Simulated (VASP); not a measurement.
# Fe in VASP: further runs

Fe is run at these levels: revPBE, BLYP; tasks: single point.

Program: VASP 6.6.1. These are calculated values, not measurements. Logs are shortened: lines on timing, memory, paths and dates and some standing lists are left out, and cuts for length are marked.

**1. The cell of the first run**

Symmetry: Im-3m, No. 229, cubic system. Conventional cell: a = 2.850 Å, b = 2.850 Å, c = 2.850 Å, α = 90.00°, β = 90.00°, γ = 90.00°. Fe (site symmetry m-3m) has 14 Fe at 2.47 to 2.85 Å within 3.3 Å.

**2. Single point, revPBE, collinear spin, ferromagnetic start**

Input file INCAR:

```
PREC = Accurate
ENCUT = 520
EDIFF = 1E-7
ISMEAR = -1
SIGMA = 0.05
LREAL = F
LASPH = T
NELM = 150
ALGO = Normal
ISIF = 2
LWAVE = F
LCHARG = T
ISPIN = 2
MAGMOM = 3
LORBIT = 11
LMAXMIX = 4
GGA = RE
LELF = T
LVHAR = T
NBANDS = 14
```

Input file KPOINTS:

```
regular mesh
0
Gamma
  13 13 13
```

Input file POSCAR:

```
Fe
1.0
    0.0000000000      2.0150706309      2.0151012718
    1.4248503751      0.0000000000      2.0151012718
    1.4248503751      2.0150706309      0.0000000000
Fe
1
Direct
    0.0000000000      0.0000000000      0.0000000000
```

Potentials or basis: VASP PAW PBE potentials, release 64 (Fe).

The run is started by

```bash
$ cat potpaw_PBE.64/Fe/POTCAR > POTCAR
$ mpirun -np 1 vasp_std > vasp.out
```

OUTCAR:

```text
PREC = Accurate
   ENCUT = 520
   EDIFF = 1E-7
   ISMEAR = -1
   LREAL = F
   LASPH = T
   NELM = 150
   ISIF = 2
   ISPIN = 2
   LORBIT = 11
   GGA = RE

 ion  position               nearest neighbor table
   1  0.000  0.000  0.000-

  LATTYP: Found a face centered orthorhombic cell.
 ALAT       =     2.8497007502
 B/A-ratio  =     1.4142331476
 C/A-ratio  =     1.4142546523

  Lattice vectors:

 A1 = (   0.0000000000,   2.0150706309,   2.0151012718)
 A2 = (   1.4248503751,   0.0000000000,   2.0151012718)
 A3 = (   1.4248503751,   2.0150706309,   0.0000000000)

Analysis of symmetry for initial positions (statically):
=====================================================================
 Subroutine PRICEL returns:
 Original cell was already a primitive cell.

 Routine SETGRP: Setting up the symmetry group for a
 face centered orthorhombic supercell.

 Subroutine GETGRP returns: Found  8 space group operations
 (whereof  8 operations were pure point group operations)
 out of a pool of  8 trial point group operations.

The static configuration has the point symmetry D_2h.

Analysis of symmetry for dynamics (positions and initial velocities):
=====================================================================
 Subroutine PRICEL returns:
 Original cell was already a primitive cell.

 Routine SETGRP: Setting up the symmetry group for a
 face centered orthorhombic supercell.

 Subroutine GETGRP returns: Found  8 space group operations
 (whereof  8 operations were pure point group operations)
 out of a pool of  8 trial point group operations.

The dynamic configuration has the point symmetry D_2h.

Analysis of structural, dynamic, and magnetic symmetry:
=====================================================================
 Subroutine PRICEL returns:
 Original cell was already a primitive cell.

 Routine SETGRP: Setting up the symmetry group for a
 face centered orthorhombic supercell.

 Subroutine GETGRP returns: Found  8 space group operations
 (whereof  8 operations were pure point group operations)
 out of a pool of  8 trial point group operations.

The overall configuration has the point symmetry D_2h.

 Subroutine INISYM returns: Found  8 space group operations
 (whereof  8 operations are pure point group operations),
 and found     1 'primitive' translations

----------------------------------------------------------------------------------------

                                     Primitive cell

  volume of cell :      11.5714

  direct lattice vectors                    reciprocal lattice vectors
     0.000000000  2.015070631  2.015101272    -0.350914039  0.248130260  0.248126487
     1.424850375  0.000000000  2.015101272     0.350914039 -0.248130260  0.248126487
     1.424850375  2.015070631  0.000000000     0.350914039  0.248130260 -0.248126487

  length of vectors
     2.849761882  2.467961046  2.467936028     0.496262070  0.496262070  0.496262070

  position of ions in fractional coordinates (direct lattice)
     0.000000000  0.000000000  0.000000000

  ion indices of the primitive-cell ions
   primitive index   ion index
                 1           1

----------------------------------------------------------------------------------------

 KPOINTS: regular mesh

Automatic generation of k-mesh.
 Grid dimensions read from file:
 generate k-points for:   13   13   13

 Generating k-lattice:

  Cartesian coordinates                     Fractional coordinates (reciprocal lattice)
    -0.026993388  0.019086943  0.019086653     0.076923077  0.000000000  0.000000000
     0.026993388 -0.019086943  0.019086653     0.000000000  0.076923077  0.000000000
     0.026993388  0.019086943 -0.019086653     0.000000000  0.000000000  0.076923077

  Length of vectors
     0.038174005  0.038174005  0.038174005

  Shift w.r.t. Gamma in fractional coordinates (k-lattice)
     0.000000000  0.000000000  0.000000000

 Subroutine IBZKPT returns following result:
 ===========================================

 Found    343 irreducible k-points:

 Following reciprocal coordinates:
            Coordinates               Weight
  0.000000  0.000000  0.000000      1.000000
  0.076923 -0.000000  0.000000      8.000000
  0.153846 -0.000000  0.000000      8.000000
  0.230769  0.000000  0.000000      8.000000
  0.307692 -0.000000  0.000000      8.000000
  0.384615 -0.000000  0.000000      8.000000
[... 16 lines left out ...]
  0.384615  0.153846  0.000000      8.000000
  0.461538  0.153846  0.000000      8.000000
 [... further k-points ...]
   k-points           NKPTS =    343   k-points in BZ     NKDIM =    343   number of bands    NBANDS=     14
   number of dos      NEDOS =    301   number of ions     NIONS =      1
   total plane-waves  NPLWV =   7776
   dimension x,y,z NGX =    24 NGY =   18 NGZ =   18
   dimension x,y,z NGXF=    48 NGYF=   36 NGZF=   36
   ions per type =               1
   NGX,Y,Z   is equivalent  to a cutoff of  14.00, 12.13, 12.13 a.u.
   NGXF,Y,Z  is equivalent  to a cutoff of  28.00, 24.25, 24.25 a.u.
 SYSTEM =  unknown system
   PREC   = accura    normal or accurate (medium, high low for compatibility)
   ISTART =      0    job   : 0-new  1-cont  2-samecut
   ICHARG =      2    charge: 1-file 2-atom 10-const
   ISPIN  =      2    spin polarized calculation?
   LNONCOLLINEAR =      F non collinear calculations
   LSORBIT =      F    spin-orbit coupling
   LASPH  =      T    aspherical Exc in radial PAW
   ENCUT  =  520.0 eV  38.22 Ry    6.18 a.u.   5.30  4.59  4.59*2*pi/ulx,y,z
   NELM   =    150;   NELMIN=  2; NELMDL= -5     # of ELM steps
   EDIFF  = 0.1E-06   stopping-criterion for ELM
   LREAL  =      F    real-space projection
   EDIFFG = 0.1E-05   stopping-criterion for IOM
   NSW    =      0    number of steps for IOM
   IBRION =     -1    ionic relax: 0-MD 1-quasi-New 2-CG
   NFREE  =      0    steps in history (QN), initial steepest desc. (CG)
   ISIF   =      2    stress and relaxation
   ISYM   =      2    0-nonsym 1-usesym 2-fastsym
   POTIM  = 0.5000    time-step for ionic-motion
   TEBEG  =    0.0;   TEEND  =   0.0 temperature during run
   PSTRESS=    0.0 pullay stress
   NELECT =       8.0000    total number of electrons
   NUPDOWN=      -1.0000    fix difference up-down
   EMIN   =  10.00;   EMAX   =-10.00  energy-range for DOS
   EFERMI =   0.00;   METHOD = LEGACY
   ISMEAR =    -1;   SIGMA  =   0.05  broadening in eV -4-tet -1-fermi 0-gaus
   EFERMI_NEDOS =   21; number of points for ismear=-14 and -15
   IALGO  =     38    algorithm
   IMIX   =      4    mixing-type and parameters
     AMIX     =   0.40;   BMIX     =  1.00
     AMIX_MAG =   1.60;   BMIX_MAG =  1.00
  volume/ion in A,a.u.               =      11.57        78.09
  Fermi-wavevector in a.u.,A,eV,Ry     =   1.447580  2.735530 28.510858  2.095489
  Thomas-Fermi vector in A             =   2.565519
   LORBIT       =     11    0 simple, 1 ext, 2 COOP (PROOUT), +10 PAW based schemes
   GGA     = RE    functional components
   LHFCALC =     F    Hartree Fock is set to
   AEXX    =    0.0000 exact exchange contribution
   IVDW    =     0    specifies the selected vdW correction
   LEPSILON=     F    determine dielectric tensor
   LRPA    =     F    only Hartree local field effects (RPA)
 spin polarized calculation
  energy-cutoff  :      520.00
  volume of cell :       11.57
 maximum number of plane-waves:       323
 NGX is ok and might be reduce to    24

 number of electron       8.0000001 magnetization       2.1953572

 Free energy of the ion-electron system (eV)
  ---------------------------------------------------
  ext. energy  EPLUGINS =         0.00000000
  ---------------------------------------------------
  free energy    TOTEN  =        -7.85864995 eV

  energy without entropy =       -7.84905830  energy(sigma->0) =       -7.85385413

 E-fermi :   5.7026     XC(G=0): -12.9475

 val. band max:        5.6953858757   @ k =   0.0000   0.4615   0.4615
 cond. band min:       5.7101332111   @ k =  -0.0769   0.4615   0.3846
 fundamental gap:      0.0147473354
 Fermi energy:         5.7026105950

 spin component 1

 k-point     1 :       0.0000    0.0000    0.0000
  band No.  band energies     occupation
      1      -2.5659      1.00000
      2       3.4521      1.00000
      3       3.4522      1.00000
      4       3.4523      1.00000
      5       4.6065      1.00000
      6       4.6066      1.00000
      7      30.5748      0.00000
      8      30.5752      0.00000
      9      30.5755      0.00000
     10      35.5428      0.00000
     11      35.5431      0.00000
     12      37.7761      0.00000
     13      37.7768      0.00000
     14      37.7769      0.00000
[... 375 lines left out ...]
 k-point    24 :       0.4615    0.1538    0.0000
  band No.  band energies     occupation
      1       1.3305      1.00000
      2       2.5540      1.00000
      3       3.4340      1.00000
      4       4.5743      1.00000
      5       4.9979      1.00000
      6       7.0351      0.00000
      7      15.9198      0.00000
      8      20.6367      0.00000
      9      25.4796      0.00000
     10      31.0602      0.00000
     11      36.0280      0.00000
     12      37.7570      0.00000
     13      43.9892      0.00000
     14      46.7817      0.00000

 [... further k-points ...]

 spin component 2

 k-point     1 :       0.0000    0.0000    0.0000
  band No.  band energies     occupation
      1      -2.4550      1.00000
      2       5.3985      0.99772
      3       5.3986      0.99772
      4       5.3988      0.99771
      5       7.4410      0.00000
      6       7.4411      0.00000
      7      30.2340      0.00000
      8      30.2345      0.00000
      9      30.2347      0.00000
     10      35.6644      0.00000
     11      35.6646      0.00000
     12      38.3692      0.00000
     13      38.3699      0.00000
     14      38.3699      0.00000
[... 375 lines left out ...]
 k-point    24 :       0.4615    0.1538    0.0000
  band No.  band energies     occupation
      1       2.3127      1.00000
      2       4.2831      1.00000
      3       4.7894      1.00000
      4       7.1248      0.00000
      5       7.7016      0.00000
      6       8.8383      0.00000
      7      16.8387      0.00000
      8      21.1521      0.00000
      9      25.9136      0.00000
     10      31.2424      0.00000
     11      36.2618      0.00000
     12      38.1491      0.00000
     13      44.2749      0.00000
     14      47.2682      0.00000

 [... further k-points ...]

------------------------ aborting loop because EDIFF is reached ----------------------------------------

  FORCE on cell =-STRESS in cart. coord.  units (eV):
  Direction    XX          YY          ZZ          XY          YZ          ZX
  --------------------------------------------------------------------------------------
  -------------------------------------------------------------------------------------
  Total        0.0090958      0.0090106      0.0088808     -0.0000000      0.0000000      0.0000000
  in kB        1.2594056      1.2476047      1.2296291     -0.0000000      0.0000000      0.0000000
  external PRESSURE =       1.2455465 kB  Pullay stress =       0.0000000 kB

 VOLUME and BASIS-vectors are now :
 -----------------------------------------------------------------------------
  energy-cutoff  :      520.00
  volume of cell :       11.57
      direct lattice vectors                 reciprocal lattice vectors
     0.000000000  2.015070631  2.015101272    -0.350914039  0.248130260  0.248126487
     1.424850375  0.000000000  2.015101272     0.350914039 -0.248130260  0.248126487
     1.424850375  2.015070631  0.000000000     0.350914039  0.248130260 -0.248126487

 POSITION                                       TOTAL-FORCE (eV/Angst)
 -----------------------------------------------------------------------------------
      0.00000      0.00000      0.00000         0.000000     -0.000000     -0.000000
 -----------------------------------------------------------------------------------
    total drift:                                0.000000     -0.000000     -0.000000

  FREE ENERGIE OF THE ION-ELECTRON SYSTEM (eV)
  ---------------------------------------------------
  free  energy   TOTEN  =        -7.8586499485 eV

  energy  without entropy=       -7.8490583047  energy(sigma->0) =       -7.85385413

 total charge

# of ion       s       p       d       tot
------------------------------------------
    1        0.479   0.525   6.222   7.226

 magnetization (x)

# of ion       s       p       d       tot
------------------------------------------
    1       -0.015  -0.063   2.279   2.201
```

Run time: 2.5 min. Hardware: 1 thread of Intel Xeon 8259CL, shared host; peak memory 0.2 GiB.

Results:

```yaml
Free_energy: -7.8586 eV
Pressure: 0.1 GPa
Net_moment: 2.20 μB per cell
Site_moments: Fe +2.20 μB
Valence_electrons_inside_the_program's_atomic_spheres: Fe 7.23
```

Levels at points of the mesh, in eV from the Fermi level:
Spin up:
```
           k point  band 3  band 4  band 5  band 6  band 7  band 8
(0.00, 0.00, 0.00)   -2.25   -2.25   -1.10   -1.10   24.87   24.87
```
Spin down:
```csv
k point,band 1,band 2,band 3,band 4,band 5,band 6
"(0.00, 0.00, 0.00)",-8.16,-0.30,-0.30,-0.30,1.74,1.74
```

Caveat: the PAW data sets were made with another functional, which shifts forces and pressure a little.

**3. Single point, BLYP, collinear spin, ferromagnetic start**

This run uses another cell than the first one, of 11.81 Å³/atom.

Input file INCAR:

```
PREC = Accurate ; ENCUT = 520
EDIFF = 1E-6 ; ISMEAR = -1
SIGMA = 0.05 ; LREAL = F
LASPH = T ; NELM = 150
ALGO = Normal ; ISIF = 2
LWAVE = F ; LCHARG = F
ISPIN = 2 ; MAGMOM = 3
LORBIT = 11 ; LMAXMIX = 4
GGA = B5 ; ALDAX = 1.0
AGGAX = 1.0 ; AGGAC = 1.0
ALDAC = 0.0 ; NBANDS = 14
```

Input file KPOINTS:

```
Automatic mesh
0
Gamma
  13 13 13
```

Input file POSCAR:

```
Fe
1.0
    0.0000000000      2.0285718606      2.0287419672
    1.4349493736      0.0000000000      2.0287419672
    1.4349493736      2.0285718606      0.0000000000
Fe
1
Direct
    0.0000000000      0.0000000000      0.0000000000
```

Potentials or basis: VASP PAW PBE potentials, release 64 (Fe).

The run is started by

```bash
$ cat potpaw_PBE.64/Fe/POTCAR > POTCAR
$ mpirun -np 1 vasp_std > vasp.out
```

It took 2.9 min on 1 thread of Intel Xeon 8259CL, shared host; peak memory 0.2 GiB.

Results (log left out):

| Quantity | Value |
| --- | --- |
| Free energy | -7.1799 eV |
| Pressure | 0.4 GPa |
| Net moment | 2.18 μB per cell |
| Site moments | Fe +2.18 μB |
| Valence electrons inside the program's atomic spheres | Fe 7.23 |

Levels at points of the mesh, in eV from the Fermi level:
Spin up:
| k point | band 2 | band 3 | band 4 | band 5 | band 6 | band 7 | band 8 | band 9 |
| --- | --- | --- | --- | --- | --- | --- | --- | --- |
| (0.00, 0.00, 0.00) | -2.21 | -2.20 | -2.20 | -1.06 | -1.06 | 24.94 | 24.95 | 24.95 |
Spin down:
| k point | band 1 | band 2 | band 3 | band 4 | band 5 | band 6 |
| --- | --- | --- | --- | --- | --- | --- |
| (0.00, 0.00, 0.00) | -7.88 | -0.40 | -0.40 | -0.40 | 1.60 | 1.60 |

Caveat: the PAW data sets were made with another functional, which shifts forces and pressure a little.
